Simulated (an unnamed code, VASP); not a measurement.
One calculation of ZrB, two programs

INCAR

```
ALGO     = Normal         # electronic algorithm
EDIFF    = 1E-6           # SCF threshold, eV
ENCUT    = 520            # plane-wave cutoff, eV
GGA      = PE             # functional
ISIF     = 2              # what is computed and relaxed
ISMEAR   = -1             # smearing method
LASPH    = T              # aspherical terms in the spheres
LCHARG   = F              # write CHGCAR
LREAL    = F              # projectors in reciprocal space
LWAVE    = F              # write WAVECAR
NBANDS   = 14             # bands
NELM     = 80             # most SCF steps
PREC     = Accurate       # precision mode
SIGMA    = 0.15           # smearing width, eV
```

File KPOINTS:

```
k-points
0
Gamma
  14 14 14
```

File POSCAR:

```
ZrB
1.0
    0.0000000000      2.4695020501      2.4695020501
    2.4695020501      0.0000000000      2.4695020501
    2.4695020501      2.4695020501      0.0000000000
Zr B
1 1
Direct
    0.0000000000      0.0000000000      0.0000000000
    0.5000000000      0.5000000000      0.5000000000
```

Input for the unnamed code:

```yaml
crystal:
  lattice:
    - [0.0, 2.4695020501, 2.4695020501]
    - [2.4695020501, 0.0, 2.4695020501]
    - [2.4695020501, 2.4695020501, 0.0]
  atoms:
    - { symbol: Zr, position: [0.0, 0.0, 0.0] }
    - { symbol: B, position: [0.5, 0.5, 0.5] }
basis:
  ecutwfc: 420
kpoints:
  mp_grid: { grid: [14, 14, 14] }
hamiltonian:
  xc: pbe
scf:
  occupations: { method: fermi_dirac, width: 0.15 }
output:
  forces: true
  stress: true
  eigenvalues: true
  write_density: true
  write_potential: true
  elf: true
  volumetric_format: npy
```

Alike in both runs: task single point; functional PBE; k mesh 14 × 14 × 14; occupations fermi-dirac, width 0.15 eV; no spin polarisation.

```csv
,VASP,unnamed code
version,VASP 6.6.1,unnamed code
potentials or method,"VASP PAW PBE potentials, release 64 (Zr_sv, B), cutoff 520 eV","scalar-relativistic, plane waves, PAW"
valence electrons in the cell,15,15
```

```tsv
	VASP	unnamed code	unnamed code less VASP
gap on the k mesh at the Fermi level (eV)	none	none	-
pressure (GPa)	-2.9	-3.0	-0.10
```

A gap of «none» marks a metal or a gap that the smearing closes. With one functional, cell and mesh, what is left measures potentials, basis and numerics.

Time and hardware:

|  | unnamed code | VASP |
| --- | --- | --- |
| wall time | 2.1 s | not given |
| run on | 1 thread | 1 core |
| processor | Arm Neoverse V2 | Intel Xeon 6975P-C |
| launch command | `dft run input.yaml --threads 1 --pin off --max-ram 3072MiB --backend cpu --events-out ev --progress --plain --runs-dir out` | `mpirun -np 1 vasp_std > vasp.out` |

Each time is that of a single run on a shared host, so it is rough. A run may also have computed things that aren't shown. The unnamed code was a development build.
